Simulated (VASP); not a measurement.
# Si (I4_1/amd) in VASP: further runs

The runs below take Si through single point, relaxation of the atoms, with PBE.

Everything below comes from runs of VASP 6.6.1. Logs are shortened: lines on timing, memory, paths and dates and some standing lists are left out, and cuts for length are marked.

**1. The cell of the first run**

It takes space group I4_1/amd (No. 141, tetragonal). The conventional cell has a = 3.907 Å, b = 3.907 Å, c = 5.430 Å, α = 90.00°, β = 90.00°, γ = 90.00°. Si (site symmetry -4m2) has 4 Si at 2.38 Å within 3.1 Å.

**2. Single point, PBE (strained cell)**

INCAR

```
  PREC = Accurate
  ENCUT = 500
  EDIFF = 1E-6
  ISMEAR = 0
  SIGMA = 0.02
  LREAL = F
  LASPH = T
  NELM = 120
  ALGO = Normal
  ISIF = 2
  LWAVE = F
  LCHARG = T
  GGA = PE
  LELF = T
  LVHAR = T
  NBANDS = 11
  GGA_COMPAT = F
```

KPOINTS

```
Automatic mesh
0
Gamma
  8 8 8
```

POSCAR

```
Si
1.0
    0.0000000000      2.7625137322      2.7149660630
    2.7625137322      0.0000000000      2.7149660630
    2.7625137322      2.7625137322      0.0000000000
Si
2
Direct
    0.0000000000      0.0000000000      0.0000000000
    0.2500000000      0.2500000000      0.2500000000
```

Potentials or basis: VASP PAW PBE potentials, release 64 (Si).

On the command line:

```sh
> cat potpaw_PBE.64/Si/POTCAR > POTCAR
> mpirun -np 1 vasp_std > vasp.out
```

OUTCAR:

```text
PREC = Accurate
   ENCUT = 500
   EDIFF = 1E-6
   ISMEAR = 0
   LREAL = F
   LASPH = T
   NELM = 120
   ISIF = 2
   GGA = PE

 ion  position               nearest neighbor table
   1  0.000  0.000  0.000-   2 2.38   2 2.38   2 2.38   2 2.38
   2  0.250  0.250  0.250-   1 2.38   1 2.38   1 2.38   1 2.38

  LATTYP: Found a body centered tetragonal cell.
 ALAT       =     3.9067843863
 C/A-ratio  =     1.3898724857

  Lattice vectors:

 A1 = (   0.0000000000,  -2.7625137322,  -2.7149660630)
 A2 = (   0.0000000000,   2.7625137322,  -2.7149660630)
 A3 = (   2.7625137322,   0.0000000000,   2.7149660630)

Analysis of symmetry for initial positions (statically):
=====================================================================
 Subroutine PRICEL returns:
 Original cell was already a primitive cell.

 Routine SETGRP: Setting up the symmetry group for a
 body centered tetragonal supercell.

 Subroutine GETGRP returns: Found 16 space group operations
 (whereof  8 operations were pure point group operations)
 out of a pool of 16 trial point group operations.

The static configuration has the point symmetry D_2d.
 The point group associated with its full space group is D_4h.

Analysis of symmetry for dynamics (positions and initial velocities):
=====================================================================
 Subroutine PRICEL returns:
 Original cell was already a primitive cell.

 Routine SETGRP: Setting up the symmetry group for a
 body centered tetragonal supercell.

 Subroutine GETGRP returns: Found 16 space group operations
 (whereof  8 operations were pure point group operations)
 out of a pool of 16 trial point group operations.

The dynamic configuration has the point symmetry D_2d.
 The point group associated with its full space group is D_4h.

 Subroutine INISYM returns: Found 16 space group operations
 (whereof  8 operations are pure point group operations),
 and found     1 'primitive' translations

----------------------------------------------------------------------------------------

                                     Primitive cell

  volume of cell :      41.4384

  direct lattice vectors                    reciprocal lattice vectors
     0.000000000  2.762513732  2.714966063    -0.180994575  0.180994575  0.184164365
     2.762513732  0.000000000  2.714966063     0.180994575 -0.180994575  0.184164365
     2.762513732  2.762513732  0.000000000     0.180994575  0.180994575 -0.184164365

  length of vectors
     3.873309030  3.873309030  3.906784386     0.315332500  0.315332500  0.315332500

  position of ions in fractional coordinates (direct lattice)
     0.000000000  0.000000000  0.000000000
     0.250000000  0.250000000  0.250000000

  ion indices of the primitive-cell ions
   primitive index   ion index
                 1           1
                 2           2

----------------------------------------------------------------------------------------

 KPOINTS: Automatic mesh

Automatic generation of k-mesh.
 Grid dimensions read from file:
 generate k-points for:    8    8    8

 Generating k-lattice:

  Cartesian coordinates                     Fractional coordinates (reciprocal lattice)
    -0.022624322  0.022624322  0.023020546     0.125000000  0.000000000  0.000000000
     0.022624322 -0.022624322  0.023020546     0.000000000  0.125000000  0.000000000
     0.022624322  0.022624322 -0.023020546    -0.000000000 -0.000000000  0.125000000

  Length of vectors
     0.039416563  0.039416563  0.039416563

  Shift w.r.t. Gamma in fractional coordinates (k-lattice)
     0.000000000  0.000000000  0.000000000

 Subroutine IBZKPT returns following result:
 ===========================================

 Found     59 irreducible k-points:

 Following reciprocal coordinates:
            Coordinates               Weight
  0.000000  0.000000  0.000000      1.000000
  0.125000  0.000000  0.000000      8.000000
  0.250000  0.000000  0.000000      8.000000
  0.375000 -0.000000  0.000000      8.000000
  0.500000  0.000000  0.000000      4.000000
  0.125000  0.125000  0.000000      2.000000
[... 16 lines left out ...]
  0.250000 -0.000000  0.125000     16.000000
  0.375000 -0.000000  0.125000     16.000000
 [... further k-points ...]
   k-points           NKPTS =     59   k-points in BZ     NKDIM =     59   number of bands    NBANDS=     11
   number of dos      NEDOS =    301   number of ions     NIONS =      2
   total plane-waves  NPLWV =  21952
   dimension x,y,z NGX =    28 NGY =   28 NGZ =   28
   dimension x,y,z NGXF=    56 NGYF=   56 NGZF=   56
   ions per type =               2
   NGX,Y,Z   is equivalent  to a cutoff of  12.02, 12.02, 11.91 a.u.
   NGXF,Y,Z  is equivalent  to a cutoff of  24.04, 24.04, 23.83 a.u.
 SYSTEM =  unknown system
   PREC   = accura    normal or accurate (medium, high low for compatibility)
   ISTART =      0    job   : 0-new  1-cont  2-samecut
   ICHARG =      2    charge: 1-file 2-atom 10-const
   ISPIN  =      1    spin polarized calculation?
   LNONCOLLINEAR =      F non collinear calculations
   LSORBIT =      F    spin-orbit coupling
   LASPH  =      T    aspherical Exc in radial PAW
   ENCUT  =  500.0 eV  36.75 Ry    6.06 a.u.   7.06  7.06  7.12*2*pi/ulx,y,z
   NELM   =    120;   NELMIN=  2; NELMDL= -5     # of ELM steps
   EDIFF  = 0.1E-05   stopping-criterion for ELM
   LREAL  =      F    real-space projection
   EDIFFG = 0.1E-04   stopping-criterion for IOM
   NSW    =      0    number of steps for IOM
   IBRION =     -1    ionic relax: 0-MD 1-quasi-New 2-CG
   NFREE  =      0    steps in history (QN), initial steepest desc. (CG)
   ISIF   =      2    stress and relaxation
   ISYM   =      2    0-nonsym 1-usesym 2-fastsym
   POTIM  = 0.5000    time-step for ionic-motion
   TEBEG  =    0.0;   TEEND  =   0.0 temperature during run
   PSTRESS=    0.0 pullay stress
   NELECT =       8.0000    total number of electrons
   NUPDOWN=      -1.0000    fix difference up-down
   EMIN   =  10.00;   EMAX   =-10.00  energy-range for DOS
   EFERMI =   0.00;   METHOD = LEGACY
   ISMEAR =     0;   SIGMA  =   0.02  broadening in eV -4-tet -1-fermi 0-gaus
   EFERMI_NEDOS =   21; number of points for ismear=-14 and -15
   IALGO  =     38    algorithm
   IMIX   =      4    mixing-type and parameters
     AMIX     =   0.40;   BMIX     =  1.00
     AMIX_MAG =   1.60;   BMIX_MAG =  1.00
  volume/ion in A,a.u.               =      20.72       139.82
  Fermi-wavevector in a.u.,A,eV,Ry     =   0.946173  1.788007 12.180517  0.895243
  Thomas-Fermi vector in A             =   2.074145
   LORBIT       =      0    0 simple, 1 ext, 2 COOP (PROOUT), +10 PAW based schemes
   GGA     = PE    functional components
   LHFCALC =     F    Hartree Fock is set to
   AEXX    =    0.0000 exact exchange contribution
   IVDW    =     0    specifies the selected vdW correction
   LEPSILON=     F    determine dielectric tensor
   LRPA    =     F    only Hartree local field effects (RPA)
 non-spin polarized calculation
 Gauss-broadening in eV      SIGMA  =   0.02
  energy-cutoff  :      500.00
  volume of cell :       41.44
 maximum number of plane-waves:      1062
   NGX = 15   NGY = 15   NGZ = 15

 number of electron       8.0000000 magnetization

 Free energy of the ion-electron system (eV)
  ---------------------------------------------------
  ext. energy  EPLUGINS =         0.00000000
  ---------------------------------------------------
  free energy    TOTEN  =       -10.84162538 eV

  energy without entropy =      -10.84162538  energy(sigma->0) =      -10.84162538

 E-fermi :   5.7027     XC(G=0):  -9.2750

 val. band max:        5.5648110342   @ k =   0.0000   0.0000   0.0000
 cond. band min:       6.0544353450   @ k =   0.3750   0.3750   0.0000
 fundamental gap:      0.4896243108
 Fermi energy:         5.7027468175

 k-point     1 :       0.0000    0.0000    0.0000
  band No.  band energies     occupation
      1      -6.2393      2.00000
      2       5.4467      2.00000
      3       5.4467      2.00000
      4       5.5648      2.00000
      5       7.9945      0.00000
      6       8.0594      0.00000
      7       8.0594      0.00000
      8       8.4646      0.00000
      9      13.0352      0.00000
     10      13.3112      0.00000
     11      13.3367      0.00000

 k-point     2 :       0.1250    0.0000    0.0000
  band No.  band energies     occupation
      1      -6.0411      2.00000
      2       3.8971      2.00000
      3       5.1610      2.00000
      4       5.2550      2.00000
      5       7.8816      0.00000
      6       8.4340      0.00000
      7       8.4642      0.00000
      8       9.9038      0.00000
      9      12.6014      0.00000
     10      12.8358      0.00000
     11      14.0804      0.00000

 k-point     3 :       0.2500    0.0000    0.0000
  band No.  band energies     occupation
      1      -5.4636      2.00000
      2       1.6227      2.00000
      3       4.6884      2.00000
      4       4.8108      2.00000
      5       7.3918      0.00000
      6       8.9436      0.00000
      7       8.9888      0.00000
      8      12.1206      0.00000
      9      12.6330      0.00000
     10      12.7071      0.00000
     11      14.3824      0.00000

 k-point     4 :       0.3750   -0.0000    0.0000
  band No.  band energies     occupation
      1      -4.6010      2.00000
      2      -0.3393      2.00000
      3       4.3555      2.00000
      4       4.5030      2.00000
      5       7.0246      0.00000
      6       8.8824      0.00000
      7       9.0038      0.00000
      8      13.2937      0.00000
      9      13.9389      0.00000
     10      14.0433      0.00000
     11      14.9028      0.00000

 k-point     5 :       0.5000    0.0000    0.0000
  band No.  band energies     occupation
      1      -3.9930      2.00000
      2      -1.3224      2.00000
      3       4.2407      2.00000
      4       4.3979      2.00000
      5       6.8954      0.00000
      6       8.7767      0.00000
      7       8.9144      0.00000
      8      13.1723      0.00000
      9      15.8458      0.00000
     10      16.0418      0.00000
     11      16.3969      0.00000
[... 211 lines left out ...]
 k-point    21 :       0.5000    0.5000    0.0000
  band No.  band energies     occupation
      1      -2.1536      2.00000
      2      -2.1536      2.00000
      3       2.6420      2.00000
      4       2.6420      2.00000
      5       6.1728      0.00000
      6       6.1728      0.00000
      7      15.2935      0.00000
      8      15.2935      0.00000
      9      16.3908      0.00000
     10      16.3908      0.00000
     11      17.8304      0.00000

 k-point    22 :       0.1250    0.0000    0.1250
  band No.  band energies     occupation
      1      -5.9769      2.00000
      2       4.0849      2.00000
      3       4.6983      2.00000
      4       4.7732      2.00000
      5       7.5352      0.00000
      6       9.0586      0.00000
      7       9.1920      0.00000
      8       9.5842      0.00000
      9      11.8623      0.00000
     10      13.5503      0.00000
     11      14.3534      0.00000

 k-point    23 :       0.2500   -0.0000    0.1250
  band No.  band energies     occupation
      1      -5.5246      2.00000
      2       2.2837      2.00000
      3       4.2150      2.00000
      4       4.2881      2.00000
      5       7.6675      0.00000
      6       9.0373      0.00000
      7       9.8930      0.00000
      8      10.1931      0.00000
      9      12.6976      0.00000
     10      13.6773      0.00000
     11      15.3616      0.00000

 k-point    24 :       0.3750   -0.0000    0.1250
  band No.  band energies     occupation
      1      -4.7379      2.00000
      2       0.2953      2.00000
      3       3.6543      2.00000
      4       3.9937      2.00000
      5       7.7324      0.00000
      6       8.9933      0.00000
      7       9.9464      0.00000
      8      10.9479      0.00000
      9      14.6688      0.00000
     10      14.7132      0.00000
     11      15.1731      0.00000

 [... further k-points ...]

------------------------ aborting loop because EDIFF is reached ----------------------------------------

  FORCE on cell =-STRESS in cart. coord.  units (eV):
  Direction    XX          YY          ZZ          XY          YZ          ZX
  --------------------------------------------------------------------------------------
  -------------------------------------------------------------------------------------
  Total       -0.4409068     -0.4409068     -0.0202872      0.0000000      0.0000000      0.0000000
  in kB      -17.0472406    -17.0472406     -0.7843868      0.0000000      0.0000000      0.0000000
  external PRESSURE =     -11.6262893 kB  Pullay stress =       0.0000000 kB

 VOLUME and BASIS-vectors are now :
 -----------------------------------------------------------------------------
  energy-cutoff  :      500.00
  volume of cell :       41.44
      direct lattice vectors                 reciprocal lattice vectors
     0.000000000  2.762513732  2.714966063    -0.180994575  0.180994575  0.184164365
     2.762513732  0.000000000  2.714966063     0.180994575 -0.180994575  0.184164365
     2.762513732  2.762513732  0.000000000     0.180994575  0.180994575 -0.184164365

 POSITION                                       TOTAL-FORCE (eV/Angst)
 -----------------------------------------------------------------------------------
      0.00000      0.00000      0.00000        -0.000000     -0.000000      0.000000
      1.38126      1.38126      1.35748         0.000000      0.000000     -0.000000
 -----------------------------------------------------------------------------------
    total drift:                                0.000000      0.000000     -0.000000

  FREE ENERGIE OF THE ION-ELECTRON SYSTEM (eV)
  ---------------------------------------------------
  free  energy   TOTEN  =       -10.8416253835 eV

  energy  without entropy=      -10.8416253835  energy(sigma->0) =      -10.84162538
```

It took 20 s on 1 thread of Intel Xeon 8481C, shared host; peak memory 0.16 GiB.

What came out:

| Quantity | Value |
| --- | --- |
| Free energy | -10.8416 eV |
| Pressure | -1.2 GPa |
| Band gap on the k mesh | 0.49 eV (least direct gap 2.43 eV) |

Stress tensor (GPa, compression positive):
```
-1.70  0.00  0.00
 0.00 -1.70  0.00
 0.00  0.00 -0.08
```

Caveat: the cell differs from its parent crystal (strained cell).

**3. Single point, PBE**

INCAR

```
SYSTEM = Si
ALGO     = Normal         ! electronic algorithm
EDIFF    = 1E-6           ! SCF threshold, eV
ENCUT    = 500            ! plane-wave cutoff, eV
GGA      = PE             ! functional
GGA_COMPAT= .FALSE.      
ISIF     = 2              ! what is computed and relaxed
ISMEAR   = 0              ! smearing method
LASPH    = .TRUE.         ! aspherical terms in the spheres
LCHARG   = .FALSE.        ! write CHGCAR
LREAL    = .FALSE.        ! projectors in reciprocal space
LWAVE    = .FALSE.        ! write WAVECAR
NBANDS   = 11             ! bands
NELM     = 120            ! most SCF steps
PREC     = Accurate       ! precision mode
SIGMA    = 0.01           ! smearing width, eV
```

KPOINTS

```
k-points
0
G
  8 8 8
  0 0 0
```

POSCAR is that of step 2.

Potentials or basis: VASP PAW PBE potentials, release 64 (Si).

On the command line:

```sh
> cat potpaw_PBE.64/Si/POTCAR > POTCAR
> mpirun -np 1 vasp_std > vasp.out
```

It took 32 s on 1 thread of Intel Xeon 8481C, shared host; peak memory 0.15 GiB.

Results (log left out):

| Item | Value |
| --- | --- |
| Free energy | -10.8416 eV |
| Pressure | -1.2 GPa |
| Band gap on the k mesh | 0.49 eV (least direct gap 2.43 eV) |

Stress tensor (GPa, compression positive):
```
-1.70  0.00  0.00
 0.00 -1.70  0.00
 0.00  0.00 -0.08
```

Levels at points of the mesh, in eV from the valence-band top:
```tsv
k point	band 1	band 2	band 3	band 4	band 5	band 6	band 7	band 8	band 9
(0.00, 0.00, 0.00)	-11.80	-0.12	-0.12	0.00	2.43	2.49	2.49	2.90	7.47
(0.50, 0.00, 0.00)	-9.56	-6.89	-1.32	-1.17	1.33	3.21	3.35	7.61	10.28
(0.50, 0.50, 0.00)	-7.72	-7.72	-2.92	-2.92	0.61	0.61	9.73	9.73	10.83
(0.50, 0.00, 0.50)	-7.82	-7.82	-2.80	-2.80	0.74	0.74	9.71	9.71	10.81
```

A k mesh can miss the band edges.

(Part 1 of 2 ends here.)
